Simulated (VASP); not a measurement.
# BaH2 (Pnma) in VASP: electric field gradients with r2SCAN

Aim: the electric field gradients of BaH2 with r2SCAN.

Program: VASP 6.6.1. These are calculated values, not measurements. Logs are shortened: lines on timing, memory, paths and dates and some standing lists are left out, and cuts for length are marked.

### Step 1. The cell of the first run

It takes space group Pnma (No. 62, orthorhombic). The conventional cell has a = 6.792 Å, b = 4.168 Å, c = 7.858 Å, α = 90.00°, β = 90.00°, γ = 90.00°. Within 3.4 Å of Ba (site symmetry m) lie 9 H at 2.60 to 3.01 Å. H (site symmetry m) has 6 Ba at 2.79 to 3.84 Å and 10 H at 3.08 to 3.56 Å within 3.9 Å. H (site symmetry m) has 4 Ba at 2.60 to 2.64 Å and 8 H at 3.08 to 3.27 Å within 3.4 Å.

### Step 2. Electric field gradients, r2SCAN

Contents of POSCAR:

```
BaH2
1.0
    6.7920000000      0.0000000000      0.0000000000
    0.0000000000      4.1680000000      0.0000000000
    0.0000000000      0.0000000000      7.8580000000
Ba H
4 8
Direct
    0.2605886780      0.2500000000      0.8881797893
    0.2394113220      0.7500000000      0.3881797893
    0.7605886780      0.2500000000      0.6118202107
    0.7394113220      0.7500000000      0.1118202107
    0.0279445763      0.2500000000      0.1811892450
    0.4720554237      0.7500000000      0.6811892450
    0.5279445763      0.2500000000      0.3188107550
    0.9720554237      0.7500000000      0.8188107550
    0.6459475866      0.2500000000      0.9281733461
    0.8540524134      0.7500000000      0.4281733461
    0.1459475866      0.2500000000      0.5718266539
    0.3540524134      0.7500000000      0.0718266539
```

Contents of INCAR.step1:

```
SYSTEM = BaH2
ALGO = Normal
EDIFF = 1E-5
ENCUT = 440
GGA = PE
GGA_COMPAT = .False.
ISMEAR = -1
LASPH = .True.
LCHARG = .False.
LREAL = .False.
LWAVE = .True.
NBANDS = 36
NELM = 120
PREC = Accurate
SIGMA = 0.02
```

Contents of INCAR.step2:

```
SYSTEM = BaH2
ALGO = Normal
EDIFF = 1E-7
ENCUT = 440
GGA_COMPAT = .False.
ISIF = 2
ISMEAR = -1
ISTART = 1
LASPH = .True.
LCHARG = .False.
LEFG = .True.
LMIXTAU = .True.
LREAL = .False.
LWAVE = .False.
METAGGA = R2SCAN
NBANDS = 36
NELM = 120
PREC = Accurate
SIGMA = 0.02
```

Contents of KPOINTS:

```
k-points
0
Gamma
  4 7 4
  0 0 0
```

Potentials or basis: VASP PAW PBE potentials, release 64 (Ba_sv, H).

Command:

```bash
cat potpaw_PBE.64/Ba_sv/POTCAR potpaw_PBE.64/H/POTCAR > POTCAR
cp INCAR.step1 INCAR
mpirun -np 1 vasp_std > vasp.out
cp INCAR.step2 INCAR
mpirun -np 1 vasp_std > vasp.out
```

OUTCAR:

```text
SYSTEM = BaH2
   EDIFF = 1E-7
   ENCUT = 440
   ISIF = 2
   ISMEAR = -1
   ISTART = 1
   LASPH = .True.
   LREAL = .False.
   METAGGA = R2SCAN
   NELM = 120
   PREC = Accurate

 ion  position               nearest neighbor table
   1  0.261  0.250  0.888-  11 2.60  12 2.61  12 2.61   9 2.64   5 2.79   3 4.03   3 4.03   4 4.24
                             4 4.24   2 4.45   2 4.45   2 4.45   2 4.45   4 4.47   4 4.47
   2  0.239  0.750  0.388-  12 2.60  11 2.61  11 2.61  10 2.64   6 2.79   4 4.03   4 4.03   3 4.24
                             3 4.24   1 4.45   1 4.45   1 4.45   1 4.45   3 4.47   3 4.47
   3  0.761  0.250  0.612-   9 2.60  10 2.61  10 2.61  11 2.64   7 2.79   1 4.03   1 4.03   2 4.24
                             2 4.24   4 4.45   4 4.45   4 4.45   4 4.45   2 4.47   2 4.47
   4  0.739  0.750  0.112-  10 2.60   9 2.61   9 2.61  12 2.64   8 2.79   2 4.03   2 4.03   1 4.24
                             1 4.24   3 4.45   3 4.45   3 4.45   3 4.45   1 4.47   1 4.47
   5  0.028  0.250  0.181-   1 2.79
   6  0.472  0.750  0.681-   2 2.79
   7  0.528  0.250  0.319-   3 2.79
   8  0.972  0.750  0.819-   4 2.79
   9  0.646  0.250  0.928-   3 2.60   4 2.61   4 2.61   1 2.64
  10  0.854  0.750  0.428-   4 2.60   3 2.61   3 2.61   2 2.64
  11  0.146  0.250  0.572-   1 2.60   2 2.61   2 2.61   3 2.64
  12  0.354  0.750  0.072-   2 2.60   1 2.61   1 2.61   4 2.64

  LATTYP: Found a simple orthorhombic cell.
 ALAT       =     4.1680000000
 B/A-ratio  =     1.6295585413
 C/A-ratio  =     1.8853166987

  Lattice vectors:

 A1 = (   0.0000000000,  -4.1680000000,   0.0000000000)
 A2 = (   6.7920000000,   0.0000000000,   0.0000000000)
 A3 = (   0.0000000000,   0.0000000000,   7.8580000000)

Analysis of symmetry for initial positions (statically):
=====================================================================
 Subroutine PRICEL returns:
 Original cell was already a primitive cell.

 Routine SETGRP: Setting up the symmetry group for a
 simple orthorhombic supercell.

 Subroutine GETGRP returns: Found  8 space group operations
 (whereof  2 operations were pure point group operations)
 out of a pool of  8 trial point group operations.

The static configuration has the point symmetry S_2 .
 The point group associated with its full space group is D_2h.

Analysis of symmetry for dynamics (positions and initial velocities):
=====================================================================
 Subroutine PRICEL returns:
 Original cell was already a primitive cell.

 Routine SETGRP: Setting up the symmetry group for a
 simple orthorhombic supercell.

 Subroutine GETGRP returns: Found  8 space group operations
 (whereof  2 operations were pure point group operations)
 out of a pool of  8 trial point group operations.

The dynamic configuration has the point symmetry S_2 .
 The point group associated with its full space group is D_2h.

 Subroutine INISYM returns: Found  8 space group operations
 (whereof  2 operations are pure point group operations),
 and found     1 'primitive' translations

----------------------------------------------------------------------------------------

                                     Primitive cell

  volume of cell :     222.4526

  direct lattice vectors                    reciprocal lattice vectors
     6.792000000  0.000000000  0.000000000     0.147232038  0.000000000  0.000000000
     0.000000000  4.168000000  0.000000000     0.000000000  0.239923225  0.000000000
     0.000000000  0.000000000  7.858000000     0.000000000  0.000000000  0.127258844

  length of vectors
     6.792000000  4.168000000  7.858000000     0.147232038  0.239923225  0.127258844

  position of ions in fractional coordinates (direct lattice)
     0.260588678  0.250000000  0.888179789
     0.239411322  0.750000000  0.388179789
     0.760588678  0.250000000  0.611820211
     0.739411322  0.750000000  0.111820211
     0.027944576  0.250000000  0.181189245
     0.472055424  0.750000000  0.681189245
[... 112 lines left out ...]
     AMIX     =   0.40;   BMIX     =  1.00
     AMIX_MAG =   1.60;   BMIX_MAG =  1.00
  volume/ion in A,a.u.               =      18.54       125.10
  Fermi-wavevector in a.u.,A,eV,Ry     =   0.981920  1.855560 13.118287  0.964167
  Thomas-Fermi vector in A             =   2.112963
   LORBIT       =      0    0 simple, 1 ext, 2 COOP (PROOUT), +10 PAW based schemes
   METAGGA = R2SCAN    functional components
   LHFCALC =     F    Hartree Fock is set to
   AEXX    =    0.0000 exact exchange contribution
   IVDW    =     0    specifies the selected vdW correction
   LEPSILON=     F    determine dielectric tensor
   LRPA    =     F    only Hartree local field effects (RPA)
 non-spin polarized calculation
  energy-cutoff  :      440.00
  volume of cell :      222.45
 maximum number of plane-waves:      4694
 NGX is ok and might be reduce to    48
   NGX = 23   NGY = 15   NGZ = 27

 number of electron      48.0000000 magnetization

 Free energy of the ion-electron system (eV)
  ---------------------------------------------------
  ext. energy  EPLUGINS =         0.00000000
  ---------------------------------------------------
  free energy    TOTEN  =      -140.74776538 eV

  energy without entropy =     -140.74776538  energy(sigma->0) =     -140.74776538

 E-fermi :   0.1502     XC(G=0):  -8.7155

 val. band max:       -0.2894197967   @ k =   0.0000   0.0000   0.0000
 cond. band min:       3.0436214171   @ k =   0.5000   0.2857   0.0000
 fundamental gap:      3.3330412138
 Fermi energy:         0.1502267113

 k-point     1 :       0.0000    0.0000    0.0000
  band No.  band energies     occupation
      1     -27.1372      2.00000
      2     -27.0578      2.00000
      3     -27.0507      2.00000
      4     -27.0396      2.00000
      5     -12.4608      2.00000
      6     -12.2350      2.00000
[... 925 lines left out ...]
     35       6.5864      0.00000
     36       6.5864      0.00000

 [... further k-points ...]
[... 5 lines left out ...]
  --------------------------------------------------------------------------------------
  -------------------------------------------------------------------------------------
  Total        0.4477329      0.1672487      0.3147053      0.0000000      0.0000000      0.0000000
  in kB        3.2247210      1.2045807      2.2666123      0.0000000      0.0000000      0.0000000
  external PRESSURE =       2.2319713 kB  Pullay stress =       0.0000000 kB

 VOLUME and BASIS-vectors are now :
 -----------------------------------------------------------------------------
  energy-cutoff  :      440.00
  volume of cell :      222.45
      direct lattice vectors                 reciprocal lattice vectors
     6.792000000  0.000000000  0.000000000     0.147232038  0.000000000  0.000000000
     0.000000000  4.168000000  0.000000000     0.000000000  0.239923225  0.000000000
     0.000000000  0.000000000  7.858000000     0.000000000  0.000000000  0.127258844

 POSITION                                       TOTAL-FORCE (eV/Angst)
 -----------------------------------------------------------------------------------
      1.76992      1.04200      6.97932        -0.013422     -0.000000     -0.020868
      1.62608      3.12600      3.05032         0.013422     -0.000000     -0.020868
      5.16592      1.04200      4.80768        -0.013422      0.000000      0.020868
      5.02208      3.12600      0.87868         0.013422      0.000000      0.020868
      0.18980      1.04200      1.42379        -0.000348      0.000000      0.004129
      3.20620      3.12600      5.35279         0.000348      0.000000      0.004129
      3.58580      1.04200      2.50521        -0.000348      0.000000     -0.004129
      6.60220      3.12600      6.43421         0.000348      0.000000     -0.004129
      4.38728      1.04200      7.29359         0.007673      0.000000      0.003375
      5.80072      3.12600      3.36459        -0.007673      0.000000      0.003375
      0.99128      1.04200      4.49341         0.007673      0.000000     -0.003375
      2.40472      3.12600      0.56441        -0.007673      0.000000     -0.003375
 -----------------------------------------------------------------------------------
    total drift:                               -0.000000      0.000000      0.000000

  FREE ENERGIE OF THE ION-ELECTRON SYSTEM (eV)
  ---------------------------------------------------
  free  energy   TOTEN  =      -140.7477653842 eV

  energy  without entropy=     -140.7477653842  energy(sigma->0) =     -140.74776538

 Electric field gradients (V/A^2)
---------------------------------------------------------------------
 ion       V_xx      V_yy      V_zz      V_xy      V_xz      V_yz
---------------------------------------------------------------------
   1      41.470    -6.233   -35.238     0.000   -34.856    -0.000
   2      41.470    -6.233   -35.238    -0.000    34.856     0.000
   3      41.470    -6.233   -35.238    -0.000    34.856    -0.000
   4      41.470    -6.233   -35.238    -0.000   -34.856     0.000
   5       0.078     0.180    -0.258    -0.000     0.044     0.000
   6       0.078     0.180    -0.258     0.000    -0.044    -0.000
   7       0.078     0.180    -0.258    -0.000    -0.044    -0.000
   8       0.078     0.180    -0.258    -0.000     0.044     0.000
   9      -0.415    -0.127     0.542    -0.000     0.232     0.000
  10      -0.415    -0.127     0.542     0.000    -0.232    -0.000
  11      -0.415    -0.127     0.542    -0.000    -0.232     0.000
  12      -0.415    -0.127     0.542    -0.000     0.232     0.000
---------------------------------------------------------------------

 Electric field gradients after diagonalization (V/A^2)
 (convention: |V_zz| > |V_xx| > |V_yy|)
----------------------------------------------------------------------
 ion       V_xx      V_yy      V_zz     asymmetry (V_yy - V_xx)/ V_zz
----------------------------------------------------------------------
   1     -48.710    -6.233    54.942       0.773
   2     -48.710    -6.233    54.942       0.773
   3     -48.710    -6.233    54.942       0.773
   4     -48.710    -6.233    54.942       0.773
   5       0.180     0.083    -0.264       0.369
   6       0.180     0.083    -0.264       0.369
   7       0.180     0.083    -0.264       0.369
   8       0.180     0.083    -0.264       0.369
   9      -0.468    -0.127     0.595       0.573
  10      -0.468    -0.127     0.595       0.573
  11      -0.468    -0.127     0.595       0.573
  12      -0.468    -0.127     0.595       0.573
----------------------------------------------------------------------

           NMR quadrupolar parameters

 Cq : quadrupolar parameter    Cq=e*Q*V_zz/h
 eta: asymmetry parameters     (V_yy - V_xx)/ V_zz
 Q  : nuclear electric quadrupole moment in mb (millibarn)
----------------------------------------------------------------------
 ion       Cq(MHz)       eta       Q (mb)
----------------------------------------------------------------------
   1       0.133       0.773       1.000
   2       0.133       0.773       1.000
   3       0.133       0.773       1.000
   4       0.133       0.773       1.000
   5      -0.001       0.369       1.000
   6      -0.001       0.369       1.000
   7      -0.001       0.369       1.000
   8      -0.001       0.369       1.000
   9       0.001       0.573       1.000
  10       0.001       0.573       1.000
  11       0.001       0.573       1.000
  12       0.001       0.573       1.000
----------------------------------------------------------------------
```

Wall time 8.7 min (1 thread of Intel Xeon 6975P-C (Granite Rapids), shared host); peak memory 0.39 GiB.

Results:

```yaml
Free_energy: -140.7478 eV
Pressure: 0.2 GPa
Largest_force: 0.025 eV/Å
Band_gap_on_the_k_mesh: 3.33 eV (least direct gap 3.82 eV)
Largest_electric_field_gradient_by_atom: Ba +54.9; H -0.3, +0.6 (each value once) V/Å²
```

Forces on the atoms (eV/Å):
```
Ba  -0.013  0.000 -0.021
Ba   0.013  0.000 -0.021
Ba  -0.013  0.000  0.021
Ba   0.013  0.000  0.021
H    0.000  0.000  0.004
H    0.000  0.000  0.004
H    0.000  0.000 -0.004
H    0.000  0.000 -0.004
H    0.008  0.000  0.003
H   -0.008  0.000  0.003
H    0.008  0.000 -0.003
H   -0.008  0.000 -0.003
```

Electric field gradients, principal values (V/Å²):
```
atom   least   middle  greatest (by size)
1 Ba  -6.233  -48.710              54.942
2 Ba  -6.233  -48.710              54.942
3 Ba  -6.233  -48.710              54.942
4 Ba  -6.233  -48.710              54.942
 5 H   0.083    0.180              -0.264
 6 H   0.083    0.180              -0.264
 7 H   0.083    0.180              -0.264
 8 H   0.083    0.180              -0.264
 9 H  -0.127   -0.468               0.595
10 H  -0.127   -0.468               0.595
11 H  -0.127   -0.468               0.595
12 H  -0.127   -0.468               0.595
```

Caveat: without QUAD_EFG the Cq values of the log hold for a quadrupole moment of 1 mb, not for the nuclei; the PAW data sets were made with another functional, which shifts forces and pressure a little; spin-orbit coupling is left out, which moves the levels of the heavy elements.
